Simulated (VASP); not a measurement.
A run of VASP 6.6.1 is set up as follows.

The input INCAR:

```
PREC     = Accurate       # precision mode
ENCUT    = 500            # plane-wave cutoff, eV
EDIFF    = 1E-6           # SCF threshold, eV
ISMEAR   = 0              # smearing method
SIGMA    = 0.1            # smearing width, eV
LREAL    = False          # projectors in reciprocal space
LASPH    = True           # aspherical terms in the spheres
NELM     = 200            # most SCF steps
ALGO     = Normal         # electronic algorithm
ISIF     = 2              # what is computed and relaxed
LWAVE    = False          # write WAVECAR
LCHARG   = True           # write CHGCAR
GGA      = PE             # functional
LELF     = True           # ELF
LVHAR    = True         
NBANDS   = 36             # bands
GGA_COMPAT= False        
LMAXMIX  = 6              # l up to which the mixer works
```

KPOINTS

```
Automatic mesh
0
Gamma
  6 6 6
```

File POSCAR:

```
PrHRh3
1.0
    2.9492327490      1.7027403216      2.4121311765
   -2.9492327490      1.7027403216      2.4121311765
    0.0000000000     -3.4054806431      2.4121311765
Pr H Rh
1 1 3
Direct
    0.9991048458      0.9991048458      0.9991048458
    0.5540236769      0.5540236769      0.5540236769
    0.4980833605      0.0043705763      0.4980833605
    0.4980833605      0.4980833605      0.0043705763
    0.0043705763      0.4980833605      0.4980833605
```

Potentials or basis: VASP PAW PBE potentials, release 64 (Pr_3, H, Rh_pv), 4f in core.

Run with:

```bash
$ cat potpaw_PBE.64/Pr_3/POTCAR potpaw_PBE.64/H/POTCAR potpaw_PBE.64/Rh_pv/POTCAR > POTCAR
$ mpirun -np 1 vasp_std > vasp.out
```

(1) What does it give for the largest force?

(2) What does it give for the band gap on the k mesh?

(3) What does it give for the pressure?

Answers

(1) 0.029 eV/Å.

(2) zero (an odd number of electrons rules out a gap without spin polarisation).

(3) 0.1 GPa.

Caveat: spin-orbit coupling is left out, which moves the levels of the heavy elements; the 4f electrons are frozen in the core, so they carry no moment and show no levels.

Run time: the PBE single point behind this (5 atoms in its input) took 57 s on one MPI rank of Intel Xeon Platinum 8488C (Sapphire Rapids). The host was shared with other jobs, which can slow a run.
